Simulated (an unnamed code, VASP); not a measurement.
## W: VASP beside the unnamed code

Contents of INCAR:

```
SYSTEM = W
PREC     = Accurate       ! precision mode
ENCUT    = 520            ! plane-wave cutoff, eV
EDIFF    = 1E-6           ! SCF threshold, eV
ISMEAR   = 0              ! smearing method
SIGMA    = 0.15           ! smearing width, eV
LREAL    = .False.        ! projectors in reciprocal space
LASPH    = .True.         ! aspherical terms in the spheres
NELM     = 100            ! most SCF steps
ALGO     = Fast           ! electronic algorithm
ISIF     = 2              ! what is computed and relaxed
LWAVE    = .False.        ! write WAVECAR
LCHARG   = .True.         ! write CHGCAR
GGA      = CA             ! functional
LELF     = .True.         ! ELF
LVHAR    = .True.       
NBANDS   = 13             ! bands
```

Contents of KPOINTS:

```
regular mesh
0
Gamma
  20 20 20
  0 0 0
```

POSCAR

```
W
1.0
   -1.6308011536      1.5210356913      1.5210356913
    1.5210356913     -1.6308011536      1.5210356913
    1.5210356913      1.5210356913     -1.6308011536
W
1
Direct
    0.0000000000      0.0000000000      0.0000000000
```

Input for the unnamed code:

```yaml
crystal:
  lattice:
    - [-1.6308011536, 1.5210356913, 1.5210356913]
    - [1.5210356913, -1.6308011536, 1.5210356913]
    - [1.5210356913, 1.5210356913, -1.6308011536]
  atoms:
    - { symbol: W, position: [0.0, 0.0, 0.0] }
basis:
  ecutwfc: 420
kpoints:
  mp_grid: { grid: [20, 20, 20] }
hamiltonian:
  xc: lda
  pseudopotentials: { kind: paw, paw: { folder: soft_1 } }
scf:
  occupations: { method: gaussian, width: 0.15 }
output:
  forces: true
  stress: true
  eigenvalues: true
```

Change from the starting cell: equal engineering shear yz, xz and xy -0.0700, equal normal strain along x, y and z -0.0300.

Alike in both runs: task single point; functional LDA; k mesh 20 × 20 × 20; occupations gaussian, width 0.15 eV; no spin polarisation.

```csv
,VASP,unnamed code
version,VASP 6.6.1,unnamed code
potentials or method,"VASP PAW LDA potentials, release 64 (W_sv), cutoff 520 eV","scalar-relativistic, plane waves, PAW"
valence electrons in the cell,14,14
```

```tsv
	VASP	unnamed code	unnamed code less VASP
gap on the k mesh at the Fermi level (eV)	none	none	-
pressure (GPa)	46.0	42.9	-3.16
traceless stress, the component that is largest in VASP (GPa)	20.60	19.96	-0.643
```

LDA's correlation is that of Perdew and Zunger in VASP and of Perdew and Wang (1992) in the unnamed code. A gap of «none» marks a metal or a gap that the smearing closes. Both programs put the cell under a high pressure, so it lies far from rest at this level.

Neither program's run includes spin-orbit coupling.

Time and hardware:

- unnamed code: 9.4 s of wall time on 1 thread of an Arm Neoverse V1, started by `dft run input.yaml --threads 1 --pin off --max-ram 2048MiB --backend cpu --events-out ev --progress --plain --runs-dir out`.

Each time is that of a single run on a host shared with other jobs, which can slow it. A run may also have computed things that aren't shown. The unnamed code was a development build.
